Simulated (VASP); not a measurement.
# TaH (Cmmm) in VASP: relaxation of cell and atoms with PBE

Aim: the relaxation of cell and atoms of TaH with PBE.

All numbers are computed with VASP 6.6.1; they aren't measurements. Logs are shortened: lines on timing, memory, paths and dates and some standing lists are left out, and cuts for length are marked.

## Step 1: The cell of the first run

The structure is orthorhombic, space group Cmmm (No. 65). Conventional cell: a = 3.267 Å, b = 4.446 Å, c = 3.825 Å, α = 90.00°, β = 90.00°, γ = 90.00°. Within 3.3 Å of Ta (site symmetry mmm) lie 8 H at 2.52 to 2.93 Å and 6 Ta at 2.76 to 3.27 Å. Within 3.3 Å of H (site symmetry mmm) lie 8 Ta at 2.52 to 2.93 Å and 6 H at 2.76 to 3.27 Å.

The cell was generated, and may not be a known phase.

## Step 2: Relaxation of cell and atoms, PBE

Contents of INCAR:

```
PREC = Accurate ; ENCUT = 500
EDIFF = 1E-7 ; ISMEAR = 0
SIGMA = 0.2 ; LREAL = False
LASPH = True ; NELM = 120
ALGO = Normal ; ISIF = 3
LWAVE = False ; LCHARG = False
GGA = PE ; IBRION = 2
NSW = 36 ; EDIFFG = -0.08
GGA_COMPAT = False ; NELMIN = 4
```

Contents of KPOINTS:

```
Automatic mesh
0
Gamma
  7 7 5
```

Contents of POSCAR:

```
TaH
1.0
    1.6334335900     -2.2230164200      0.0000000000
    1.6334335900      2.2230164200      0.0000000000
    0.0000000000      0.0000000000      3.8251470600
Ta H
1 1
Direct
    0.5000000000      0.5000000000      0.0000000000
    0.0000000000      0.0000000000      0.5000000000
```

Potentials or basis: VASP PAW PBE potentials, release 64 (Ta_pv, H).

Run with:

```console
$ cat potpaw_PBE.64/Ta_pv/POTCAR potpaw_PBE.64/H/POTCAR > POTCAR
$ mpirun -np 1 vasp_std > vasp.out
```

OUTCAR:

```text
PREC = Accurate
   ENCUT = 500
   EDIFF = 1E-7
   ISMEAR = 0
   LREAL = False
   LASPH = True
   NELM = 120
   ISIF = 3
   GGA = PE
   IBRION = 2
   NSW = 36
   EDIFFG = -0.08
   NELMIN = 4

 ion  position               nearest neighbor table
   1  0.500  0.500  0.000-
   2  0.000  0.000  0.500-

  LATTYP: Found a base centered orthorhombic cell.
 ALAT       =     3.2668671800
 B/A-ratio  =     1.3609469241
 C/A-ratio  =     1.1708915145

  Lattice vectors:

 A1 = (   1.6334335900,  -2.2230164200,   0.0000000000)
 A2 = (   1.6334335900,   2.2230164200,   0.0000000000)
 A3 = (   0.0000000000,   0.0000000000,   3.8251470600)

Analysis of symmetry for initial positions (statically):
=====================================================================
 Subroutine PRICEL returns:
 Original cell was already a primitive cell.

 Routine SETGRP: Setting up the symmetry group for a
 base centered orthorhombic supercell.

 Subroutine GETGRP returns: Found  8 space group operations
 (whereof  8 operations were pure point group operations)
 out of a pool of  8 trial point group operations.

The static configuration has the point symmetry D_2h.

Analysis of symmetry for dynamics (positions and initial velocities):
=====================================================================
 Subroutine PRICEL returns:
 Original cell was already a primitive cell.

 Routine SETGRP: Setting up the symmetry group for a
 base centered orthorhombic supercell.

 Subroutine GETGRP returns: Found  8 space group operations
 (whereof  8 operations were pure point group operations)
 out of a pool of  8 trial point group operations.

The dynamic configuration has the point symmetry D_2h.

 Subroutine INISYM returns: Found  8 space group operations
 (whereof  8 operations are pure point group operations),
 and found     1 'primitive' translations

----------------------------------------------------------------------------------------

                                     Primitive cell

  volume of cell :      27.7794

  direct lattice vectors                    reciprocal lattice vectors
     1.633433590 -2.223016420  0.000000000     0.306103660 -0.224919616  0.000000000
     1.633433590  2.223016420  0.000000000     0.306103660  0.224919616  0.000000000
     0.000000000  0.000000000  3.825147060     0.000000000  0.000000000  0.261427857

  length of vectors
     2.758606042  2.758606042  3.825147060     0.379852977  0.379852977  0.261427857

  position of ions in fractional coordinates (direct lattice)
     0.500000000  0.500000000  0.000000000
     0.000000000  0.000000000  0.500000000

  ion indices of the primitive-cell ions
   primitive index   ion index
                 1           1
                 2           2

----------------------------------------------------------------------------------------

 KPOINTS: Automatic mesh

Automatic generation of k-mesh.
 Grid dimensions read from file:
 generate k-points for:    7    7    5

 Generating k-lattice:

  Cartesian coordinates                     Fractional coordinates (reciprocal lattice)
     0.043729094 -0.032131374  0.000000000     0.142857143  0.000000000  0.000000000
     0.043729094  0.032131374  0.000000000     0.000000000  0.142857143  0.000000000
     0.000000000  0.000000000  0.052285571     0.000000000  0.000000000  0.200000000

  Length of vectors
     0.054264711  0.054264711  0.052285571

  Shift w.r.t. Gamma in fractional coordinates (k-lattice)
     0.000000000  0.000000000  0.000000000

 Subroutine IBZKPT returns following result:
 ===========================================

 Found     48 irreducible k-points:

 Following reciprocal coordinates:
            Coordinates               Weight
  0.000000  0.000000  0.000000      1.000000
  0.142857 -0.000000  0.000000      4.000000
  0.285714 -0.000000  0.000000      4.000000
  0.428571 -0.000000  0.000000      4.000000
  0.142857  0.142857  0.000000      2.000000
  0.285714  0.142857  0.000000      4.000000
[... 16 lines left out ...]
  0.428571  0.142857  0.200000      8.000000
 -0.428571  0.142857  0.200000      8.000000
 [... further k-points ...]
   k-points           NKPTS =     48   k-points in BZ     NKDIM =     48   number of bands    NBANDS=     10
   number of dos      NEDOS =    301   number of ions     NIONS =      2
   total plane-waves  NPLWV =  11200
   dimension x,y,z NGX =    20 NGY =   20 NGZ =   28
   dimension x,y,z NGXF=    40 NGYF=   40 NGZF=   56
   ions per type =               1   1
   NGX,Y,Z   is equivalent  to a cutoff of  12.05, 12.05, 12.17 a.u.
   NGXF,Y,Z  is equivalent  to a cutoff of  24.11, 24.11, 24.34 a.u.
 SYSTEM =  unknown system
   PREC   = accura    normal or accurate (medium, high low for compatibility)
   ISTART =      0    job   : 0-new  1-cont  2-samecut
   ICHARG =      2    charge: 1-file 2-atom 10-const
   ISPIN  =      1    spin polarized calculation?
   LNONCOLLINEAR =      F non collinear calculations
   LSORBIT =      F    spin-orbit coupling
   LASPH  =      T    aspherical Exc in radial PAW
   ENCUT  =  500.0 eV  36.75 Ry    6.06 a.u.   5.03  5.03  6.97*2*pi/ulx,y,z
   NELM   =    120;   NELMIN=  4; NELMDL= -5     # of ELM steps
   EDIFF  = 0.1E-06   stopping-criterion for ELM
   LREAL  =      F    real-space projection
   EDIFFG = -.8E-01   stopping-criterion for IOM
   NSW    =     36    number of steps for IOM
   IBRION =      2    ionic relax: 0-MD 1-quasi-New 2-CG
   NFREE  =      1    steps in history (QN), initial steepest desc. (CG)
   ISIF   =      3    stress and relaxation
   ISYM   =      2    0-nonsym 1-usesym 2-fastsym
   POTIM  = 0.5000    time-step for ionic-motion
   TEBEG  =    0.0;   TEEND  =   0.0 temperature during run
   PSTRESS=    0.0 pullay stress
   NELECT =      12.0000    total number of electrons
   NUPDOWN=      -1.0000    fix difference up-down
   EMIN   =  10.00;   EMAX   =-10.00  energy-range for DOS
   EFERMI =   0.00;   METHOD = LEGACY
   ISMEAR =     0;   SIGMA  =   0.20  broadening in eV -4-tet -1-fermi 0-gaus
   EFERMI_NEDOS =   21; number of points for ismear=-14 and -15
   IALGO  =     38    algorithm
   IMIX   =      4    mixing-type and parameters
     AMIX     =   0.40;   BMIX     =  1.00
     AMIX_MAG =   1.60;   BMIX_MAG =  1.00
  volume/ion in A,a.u.               =      13.89        93.73
  Fermi-wavevector in a.u.,A,eV,Ry     =   1.237545  2.338622 20.837577  1.531519
  Thomas-Fermi vector in A             =   2.372108
   LORBIT       =      0    0 simple, 1 ext, 2 COOP (PROOUT), +10 PAW based schemes
   GGA     = PE    functional components
   LHFCALC =     F    Hartree Fock is set to
   AEXX    =    0.0000 exact exchange contribution
   IVDW    =     0    specifies the selected vdW correction
   LEPSILON=     F    determine dielectric tensor
   LRPA    =     F    only Hartree local field effects (RPA)
 conjugate gradient relaxation of ions
 non-spin polarized calculation
 Gauss-broadening in eV      SIGMA  =   0.20
  energy-cutoff  :      500.00
  volume of cell :       27.78
 maximum number of plane-waves:       717
   NGX = 11   NGY = 11   NGZ = 13

--------------------------------------- Ionic step        1  -------------------------------------------

 number of electron      11.9999998 magnetization

 Free energy of the ion-electron system (eV)
  ---------------------------------------------------
  ext. energy  EPLUGINS =         0.00000000
  ---------------------------------------------------
  free energy    TOTEN  =       -13.16599076 eV

  energy without entropy =      -13.13311944  energy(sigma->0) =      -13.14955510

 E-fermi :   3.5297     XC(G=0): -10.8929

 val. band max:        3.4122490162   @ k =   0.2857   0.2857   0.0000
 cond. band min:       3.5505418992   @ k =   0.2857  -0.0000   0.2000
 fundamental gap:      0.1382928829
 Fermi energy:         3.5296893732

 k-point     1 :       0.0000    0.0000    0.0000
  band No.  band energies     occupation
      1     -31.3137      2.00000
      2     -30.4527      2.00000
      3     -30.2395      2.00000
      4      -5.0038      2.00000
      5       0.2674      2.00000
      6       2.0002      2.00000
      7       7.0189      0.00000
      8       7.1583      0.00000
      9       7.8910      0.00000
     10       7.9662      0.00000
[... 287 lines left out ...]
 k-point    24 :      -0.4286    0.1429    0.2000
  band No.  band energies     occupation
      1     -31.3775      2.00000
      2     -31.1821      2.00000
      3     -30.5200      2.00000
      4      -1.3629      2.00000
      5       1.3214      2.00000
      6       2.6790      2.00000
      7       3.5764      0.74121
      8       5.7545      0.00000
      9       7.0195      0.00000
     10       9.7572      0.00000

 [... further k-points ...]
[... 5 lines left out ...]
  --------------------------------------------------------------------------------------
  -------------------------------------------------------------------------------------
  Total       -3.4524540     -0.2674526     -4.5414072      0.0000000      0.0000000      0.0000000
  in kB     -199.1206038    -15.4253525   -261.9260809      0.0000000      0.0000000      0.0000000
  external PRESSURE =    -158.8240124 kB  Pullay stress =       0.0000000 kB
[... 89 lines left out ...]
  FREE ENERGIE OF THE ION-ELECTRON SYSTEM (eV)
  ---------------------------------------------------
  free  energy   TOTEN  =       -13.7435545454 eV

  energy  without entropy=      -13.7134544458  energy(sigma->0) =      -13.72850450

[... ionic steps 4 to 11 ...]

--------------------------------------- Ionic step       12  -------------------------------------------

 number of electron      11.9999999 magnetization

------------------------ aborting loop because EDIFF is reached ----------------------------------------

  FORCE on cell =-STRESS in cart. coord.  units (eV):
  Direction    XX          YY          ZZ          XY          YZ          ZX
  --------------------------------------------------------------------------------------
  -------------------------------------------------------------------------------------
  Total       -0.8456342     -0.3878547     -0.5797674      0.0000000      0.0000000      0.0000000
  in kB      -58.6067696    -26.8803148    -40.1808442      0.0000000      0.0000000      0.0000000
  external PRESSURE =     -41.8893095 kB  Pullay stress =       0.0000000 kB
[... 57 lines left out ...]
  energy  without entropy=      -14.5692621080  energy(sigma->0) =      -14.57670939

--------------------------------------- Ionic step       14  -------------------------------------------

 number of electron      11.9999996 magnetization

 Free energy of the ion-electron system (eV)
  ---------------------------------------------------
  ext. energy  EPLUGINS =         0.00000000
  ---------------------------------------------------
  free energy    TOTEN  =       -14.59182967 eV

  energy without entropy =      -14.57497560  energy(sigma->0) =      -14.58340263

 E-fermi :   5.2234     XC(G=0): -11.8707

 val. band max:        5.1840192336   @ k =   0.2857   0.1429   0.2000
 cond. band min:       5.2909942464   @ k =   0.2857   0.1429   0.4000
 fundamental gap:      0.1069750127
 Fermi energy:         5.2234276770

 k-point     1 :       0.0000    0.0000    0.0000
  band No.  band energies     occupation
      1     -29.1468      2.00000
      2     -29.0647      2.00000
      3     -28.8713      2.00000
      4      -5.2790      2.00000
      5       1.8389      2.00000
      6       3.2818      2.00000
      7       6.8755      0.00000
      8       9.5689      0.00000
      9      10.0917      0.00000
     10      15.4545      0.00000
[... 287 lines left out ...]
 k-point    24 :      -0.4286    0.1429    0.2000
  band No.  band energies     occupation
      1     -29.5772      2.00000
      2     -29.2954      2.00000
      3     -29.2483      2.00000
      4      -1.8100      2.00000
      5       2.3067      2.00000
      6       4.7006      1.99978
      7       5.8775      0.00000
      8       6.4897      0.00000
      9       9.5412      0.00000
     10      13.6087      0.00000

 [... further k-points ...]
[... 5 lines left out ...]
  --------------------------------------------------------------------------------------
  -------------------------------------------------------------------------------------
  Total        0.0557290     -0.1403933     -0.0596539      0.0000000      0.0000000      0.0000000
  in kB        3.9483290     -9.9466780     -4.2264016      0.0000000      0.0000000      0.0000000
  external PRESSURE =      -3.4082502 kB  Pullay stress =       0.0000000 kB
[... 17 lines left out ...]
  FREE ENERGIE OF THE ION-ELECTRON SYSTEM (eV)
  ---------------------------------------------------
  free  energy   TOTEN  =       -14.5918296744 eV

  energy  without entropy=      -14.5749755952  energy(sigma->0) =      -14.58340263

 reached required accuracy - stopping structural energy minimisation
```

It took 69 s on 1 thread of Intel Xeon 8481C, shared host; peak memory 0.15 GiB.

What came out:

| Item | Value |
| --- | --- |
| Free energy | -14.5918 eV |
| Relaxed volume | 11.31 Å³/atom |
| Relaxed cell | a = 3.135 Å, b = 3.135 Å, c = 2.878 Å, α = 90.00°, β = 90.00°, γ = 126.95° |
| Space group after relaxing (to 0.1 Å) | Cmmm (No. 65) |
| Pressure after relaxing | -0.3 GPa |
| Band gap on the k mesh | zero (bands 6 and 7 overlap by 0.67 eV) |

Stress tensor (GPa, compression positive):
```
 0.39  0.00  0.00
 0.00 -0.99  0.00
 0.00  0.00 -0.42
```

Final structure:
```yaml
crystal:
  lattice:
    - [1.40029, -2.80523, 0.00000]
    - [1.40029, 2.80523, 0.00000]
    - [0.00000, 0.00000, 2.87847]
  atoms:
    - { symbol: Ta, position: [0.50000, 0.50000, 0.00000] }
    - { symbol: H, position: [0.00000, 0.00000, 0.50000] }
```

Levels at points of the mesh, in eV from the Fermi level:
```
           k point  band 2  band 3  band 4  band 5  band 6  band 7  band 8  band 9  band 10
(0.00, 0.00, 0.00)  -34.29  -34.09  -10.50   -3.38   -1.94    1.65    4.35    4.87    10.23
```

Caveat: the volume moved by over 15 % at a fixed basis, so the end points are rough; spin-orbit coupling is left out, which moves the levels of the heavy elements.

The gap in the log of VASP goes by the Fermi energy; the results here count the filled bands.